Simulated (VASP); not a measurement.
# AlGa5Sb6 in VASP: further runs, part 2 of 2

VASP 6.6.1. Earlier steps stand in the parts before.

## Step 3: Single point, PBE

Contents of INCAR:

```
ALGO = Fast ; EDIFF = 1E-6
ENCUT = 520 ; GGA = PE
ISIF = 2 ; ISMEAR = 0
LASPH = T ; LCHARG = F
LREAL = F ; LWAVE = F
NBANDS = 61 ; NELM = 80
PREC = Accurate ; SIGMA = 0.2
```

Contents of KPOINTS:

```
k-points
0
Gamma
  6 6 1
```

Contents of POSCAR:

```
AlGa5Sb6
1.0
    4.3807087957      0.0000000000      0.0000000000
   -2.1903543979      3.7938051037      0.0000000000
    0.0000000000      0.0000000000     21.6619562000
Al Ga Sb
1 5 6
Direct
    0.3333333333      0.6666666667      0.3332180000
    0.6666666667      0.3333333333      0.1667060000
    0.6666666667      0.3333333333      0.5004180000
    0.6666666667      0.3333333333      0.8334750000
    0.3333333333      0.6666666667      0.0000940000
    0.3333333333      0.6666666667      0.6668720000
    0.6666666667      0.3333333333      0.2913630000
    0.6666666667      0.3333333333      0.6249820000
    0.6666666667      0.3333333333      0.9581470000
    0.3333333333      0.6666666667      0.1247610000
    0.3333333333      0.6666666667      0.4582240000
    0.3333333333      0.6666666667      0.7915400000
```

Potentials or basis: VASP PAW PBE potentials, release 64 (Al, Ga_d, Sb).

Command:

```sh
$ cat potpaw_PBE.64/Al/POTCAR potpaw_PBE.64/Ga_d/POTCAR potpaw_PBE.64/Sb/POTCAR > POTCAR
$ mpirun -np 1 vasp_std > vasp.out
```

OUTCAR:

```text
EDIFF = 1E-6
   ENCUT = 520
   GGA = PE
   ISIF = 2
   ISMEAR = 0
   LASPH = T
   LREAL = F
   NELM = 80
   PREC = Accurate

 ion  position               nearest neighbor table
   1  0.333  0.667  0.333-   7 2.69   7 2.69   7 2.69  11 2.71
   2  0.667  0.333  0.167-  10 2.69  10 2.69  10 2.69   7 2.70
   3  0.667  0.333  0.500-  11 2.69  11 2.69  11 2.69   8 2.70
   4  0.667  0.333  0.833-  12 2.69  12 2.69  12 2.69   9 2.70
   5  0.333  0.667  0.000-   9 2.69   9 2.69   9 2.69  10 2.70
   6  0.333  0.667  0.667-   8 2.69   8 2.69   8 2.69  12 2.70
   7  0.667  0.333  0.291-   1 2.69   1 2.69   1 2.69   2 2.70
   8  0.667  0.333  0.625-   6 2.69   6 2.69   6 2.69   3 2.70
   9  0.667  0.333  0.958-   5 2.69   5 2.69   5 2.69   4 2.70
  10  0.333  0.667  0.125-   2 2.69   2 2.69   2 2.69   5 2.70
  11  0.333  0.667  0.458-   3 2.69   3 2.69   3 2.69   1 2.71
  12  0.333  0.667  0.792-   4 2.69   4 2.69   4 2.69   6 2.70

  LATTYP: Found a hexagonal cell.
 ALAT       =     4.3807087957
 C/A-ratio  =     4.9448518973

  Lattice vectors:

 A1 = (   4.3807087957,   0.0000000000,   0.0000000000)
 A2 = (  -2.1903543979,   3.7938051037,   0.0000000000)
 A3 = (   0.0000000000,   0.0000000000,  21.6619562000)

Analysis of symmetry for initial positions (statically):
=====================================================================
 Subroutine PRICEL returns:
 Original cell was already a primitive cell.

 Routine SETGRP: Setting up the symmetry group for a
 hexagonal supercell.

 Subroutine GETGRP returns: Found  6 space group operations
 (whereof  6 operations were pure point group operations)
 out of a pool of 24 trial point group operations.

The static configuration has the point symmetry C_3v.

Analysis of symmetry for dynamics (positions and initial velocities):
=====================================================================
[... 141 lines left out ...]
   LEPSILON=     F    determine dielectric tensor
   LRPA    =     F    only Hartree local field effects (RPA)
 non-spin polarized calculation
 RMM-DIIS sequential band-by-band and
 Gauss-broadening in eV      SIGMA  =   0.20
  energy-cutoff  :      520.00
  volume of cell :      360.01
 maximum number of plane-waves:      9712
 NGX is ok and might be reduce to    36

 number of electron      97.9999993 magnetization

 Free energy of the ion-electron system (eV)
  ---------------------------------------------------
  ext. energy  EPLUGINS =         0.00000000
  ---------------------------------------------------
  free energy    TOTEN  =       -44.82544257 eV

  energy without entropy =      -44.81359042  energy(sigma->0) =      -44.81951649

 E-fermi :   4.5427     XC(G=0):  -8.8132

 val. band max:        4.5208633918   @ k =   0.0000   0.0000   0.0000
 cond. band min:       4.6830457869   @ k =   0.0000   0.0000   0.0000
 fundamental gap:      0.1621823952
 Fermi energy:         4.5426596525

 k-point     1 :       0.0000    0.0000    0.0000
  band No.  band energies     occupation
      1     -10.5166      2.00000
      2     -10.5091      2.00000
      3     -10.5016      2.00000
      4     -10.4979      2.00000
      5     -10.4959      2.00000
      6     -10.4959      2.00000
[... 437 lines left out ...]
     60       9.5942      0.00000
     61       9.6391      0.00000

------------------------ aborting loop because EDIFF is reached ----------------------------------------

  FORCE on cell =-STRESS in cart. coord.  units (eV):
  Direction    XX          YY          ZZ          XY          YZ          ZX
  --------------------------------------------------------------------------------------
  -------------------------------------------------------------------------------------
  Total        0.4863434      0.4863434      0.2102745     -0.0000000     -0.0000000     -0.0000000
  in kB        2.1643950      2.1643950      0.9357935     -0.0000000     -0.0000000     -0.0000000
  external PRESSURE =       1.7548612 kB  Pullay stress =       0.0000000 kB

 VOLUME and BASIS-vectors are now :
 -----------------------------------------------------------------------------
  energy-cutoff  :      520.00
  volume of cell :      360.01
      direct lattice vectors                 reciprocal lattice vectors
     4.380708796  0.000000000  0.000000000     0.228273562  0.131793802  0.000000000
    -2.190354398  3.793805104  0.000000000     0.000000000  0.263587605  0.000000000
     0.000000000  0.000000000 21.661956200     0.000000000  0.000000000  0.046163882

 POSITION                                       TOTAL-FORCE (eV/Angst)
 -----------------------------------------------------------------------------------
     -0.00000      2.52920      7.21815         0.000000      0.000000      0.013501
      2.19035      1.26460      3.61118         0.000000     -0.000000     -0.000572
      2.19035      1.26460     10.84003        -0.000000      0.000000      0.001366
      2.19035      1.26460     18.05470         0.000000      0.000000      0.007523
     -0.00000      2.52920      0.00204         0.000000      0.000000      0.015593
     -0.00000      2.52920     14.44575        -0.000000      0.000000      0.017565
      2.19035      1.26460      6.31149         0.000000      0.000000     -0.012693
      2.19035      1.26460     13.53833         0.000000      0.000000     -0.013100
      2.19035      1.26460     20.75534         0.000000      0.000000     -0.009207
     -0.00000      2.52920      2.70257        -0.000000      0.000000     -0.010742
     -0.00000      2.52920      9.92603        -0.000000      0.000000      0.005980
     -0.00000      2.52920     17.14630         0.000000     -0.000000     -0.015214
 -----------------------------------------------------------------------------------
    total drift:                               -0.000001      0.000000     -0.000538

  FREE ENERGIE OF THE ION-ELECTRON SYSTEM (eV)
  ---------------------------------------------------
  free  energy   TOTEN  =       -44.8254425719 eV

  energy  without entropy=      -44.8135904168  energy(sigma->0) =      -44.81951649
```

OSZICAR:

```text
N       E                     dE             d eps       ncg     rms          rms(c)
DAV:   1     0.819815346685E+03    0.81982E+03   -0.40794E+04   912   0.189E+03
DAV:   2     0.876140006115E+02   -0.73220E+03   -0.70318E+03   958   0.511E+02
DAV:   3    -0.357522851641E+02   -0.12337E+03   -0.11872E+03   986   0.160E+02
DAV:   4    -0.448191353645E+02   -0.90669E+01   -0.89111E+01  1063   0.422E+01
DAV:   5    -0.451522555637E+02   -0.33312E+00   -0.33211E+00  1156   0.836E+00    0.784E+00
RMM:   6    -0.448895579231E+02    0.26270E+00   -0.54587E-01  1200   0.414E+00    0.452E+00
RMM:   7    -0.448168378997E+02    0.72720E-01   -0.45601E-01  1089   0.260E+00    0.553E-01
RMM:   8    -0.448214658859E+02   -0.46280E-02   -0.74519E-02  1247   0.134E+00    0.227E-01
RMM:   9    -0.448241791636E+02   -0.27133E-02   -0.16453E-02  1253   0.567E-01    0.930E-02
RMM:  10    -0.448250933889E+02   -0.91423E-03   -0.37580E-03  1207   0.331E-01    0.459E-02
RMM:  11    -0.448253919764E+02   -0.29859E-03   -0.99395E-04  1215   0.157E-01    0.146E-02
RMM:  12    -0.448254288874E+02   -0.36911E-04   -0.32690E-04  1371   0.878E-02    0.593E-03
RMM:  13    -0.448254390973E+02   -0.10210E-04   -0.79212E-05  1379   0.400E-02    0.439E-03
RMM:  14    -0.448254418388E+02   -0.27416E-05   -0.21518E-05  1192   0.203E-02    0.122E-03
RMM:  15    -0.448254425719E+02   -0.73309E-06   -0.62147E-06   841   0.113E-02
   1 F= -.44825443E+02 E0= -.44819516E+02  d E =-.118522E-01
```

Run time: 6.6 min. Hardware: 1 thread of Oxide Virtual Turin-like, shared host; peak memory 0.51 GiB.

Results:

```yaml
Free_energy: -44.8254 eV
Pressure: 0.2 GPa
Largest_force: 0.018 eV/Å
Band_gap_on_the_k_mesh: zero (filled and empty bands touch)
```

Forces in eV/Å, atoms in the order of the input:
```
Al   0.000  0.000  0.014
Ga   0.000  0.000 -0.001
Ga   0.000  0.000  0.001
Ga   0.000  0.000  0.008
Ga   0.000  0.000  0.016
Ga   0.000  0.000  0.018
Sb   0.000  0.000 -0.013
Sb   0.000  0.000 -0.013
Sb   0.000  0.000 -0.009
Sb   0.000  0.000 -0.011
Sb   0.000  0.000  0.006
Sb   0.000  0.000 -0.015
```

Caveat: semilocal functionals underestimate gaps, and a narrow one can read as zero; spin-orbit coupling is left out, which moves the levels of the heavy elements.

## Step 4: Single point, PBE

This run uses another cell than the first one, of 30.06 Å³/atom.

Contents of INCAR:

```
SYSTEM = AlGa5Sb6
ALGO = Fast
EDIFF = 1E-7
ENCUT = 520
GGA = PE
ISIF = 2
ISMEAR = 0
LASPH = .True.
LCHARG = .True.
LELF = .True.
LREAL = .False.
LVHAR = .True.
LWAVE = .False.
NBANDS = 61
NELM = 60
PREC = Accurate
SIGMA = 0.2
```

Contents of KPOINTS:

```
k-points
0
Gamma
  6 6 1
  0 0 0
```

Contents of POSCAR:

```
AlGa5Sb6
1.0
    4.3854259738      0.0000366355      0.0000043328
   -2.1926813113      3.7979905741      0.0000276929
    0.0000737101     -0.0000377958     21.6593203246
Al Ga Sb
1 5 6
Direct
    0.3333610816      0.6666296938      0.3332524837
    0.6665156289      0.3332699394      0.1666801488
    0.6666362622      0.3332308236      0.5003651618
    0.6666634865      0.3333168163      0.8334472638
    0.3333944895      0.6667294545      0.0001244816
    0.3334199325      0.6668173320      0.6668874388
    0.6666938335      0.3332889632      0.2914127813
    0.6667479338      0.3334608803      0.6249489347
    0.6667259257      0.3333885178      0.9581460175
    0.3331976799      0.6666199980      0.1247629775
    0.3333082817      0.6665797098      0.4582625371
    0.3333354640      0.6666678714      0.7915097734
```

Command:

```sh
$ cat potpaw_PBE.64/Al/POTCAR potpaw_PBE.64/Ga_d/POTCAR potpaw_PBE.64/Sb/POTCAR > POTCAR
$ mpirun -np 1 vasp_std > vasp.out
```

Wall time 20 min (1 thread of Oxide Virtual Turin-like, shared host); peak memory 0.68 GiB.

Results (log left out):

```yaml
Free_energy: -44.8262 eV
Pressure: 0.1 GPa
Largest_force: 0.011 eV/Å
Band_gap_on_the_k_mesh: zero (filled and empty bands touch)
```

Forces in eV/Å, atoms in the order of the input:
```
Al   0.000  0.000  0.004
Ga   0.000  0.000  0.000
Ga   0.000  0.000  0.002
Ga   0.000  0.000  0.001
Ga   0.000  0.000  0.001
Ga   0.000  0.000  0.000
Sb   0.000  0.000 -0.011
Sb   0.000  0.000 -0.002
Sb   0.000  0.000 -0.001
Sb   0.000  0.000  0.000
Sb   0.000  0.000  0.007
Sb   0.000  0.000 -0.001
```

Levels at points of the mesh, in eV from the Fermi level:
```tsv
k point	band 45	band 46	band 47	band 48	band 49	band 50	band 51	band 52	band 53	band 54
(0.00, 0.00, 0.00)	-0.37	-0.37	-0.28	-0.11	-0.02	-0.02	0.13	0.37	0.57	1.00
(0.50, 0.00, 0.00)	-1.70	-1.67	-1.60	-1.57	-1.16	0.51	0.66	0.87	0.97	1.06
(0.00, 0.50, 0.00)	-1.70	-1.67	-1.60	-1.57	-1.16	0.51	0.66	0.87	0.97	1.06
(0.50, 0.50, 0.00)	-1.70	-1.67	-1.60	-1.57	-1.16	0.51	0.66	0.87	0.97	1.06
```

Caveat: semilocal functionals underestimate gaps, and a narrow one can read as zero; spin-orbit coupling is left out, which moves the levels of the heavy elements.

## Step 5: The runs side by side

| cell | cutoff (eV) | smearing | gap on the mesh (eV) | pressure (GPa) | largest force (eV/Å) |
| --- | --- | --- | --- | --- | --- |
| a = 4.381, b = 4.381, c = 21.662 Å, angles 90.0, 90.0, 120.0°, 12 atoms, atomic positions A | 500 | gaussian 0.1 eV | none | 0.2 | 0.03 |
| a = 4.381, b = 4.381, c = 21.662 Å, angles 90.0, 90.0, 120.0°, 12 atoms, atomic positions A | 520 | gaussian 0.2 eV | none | 0.2 | 0.02 |
| a = 4.385, b = 4.385, c = 21.659 Å, angles 90.0, 90.0, 120.0°, 12 atoms, atomic positions B | 520 | gaussian 0.2 eV | none | 0.1 | 0.01 |

Alike in all rows: task single point; level PBE; potentials or basis VASP PAW PBE potentials, release 64 (Al, Ga_d, Sb); no spin polarisation; k mesh 6 × 6 × 1.

Caveats: semilocal functionals underestimate gaps, and a narrow one can read as zero; spin-orbit coupling is left out, which moves the levels of the heavy elements.

Absolute energies hang on the potentials; compare differences alone.

The gap in the log of VASP goes by the Fermi energy; the results here count the filled bands.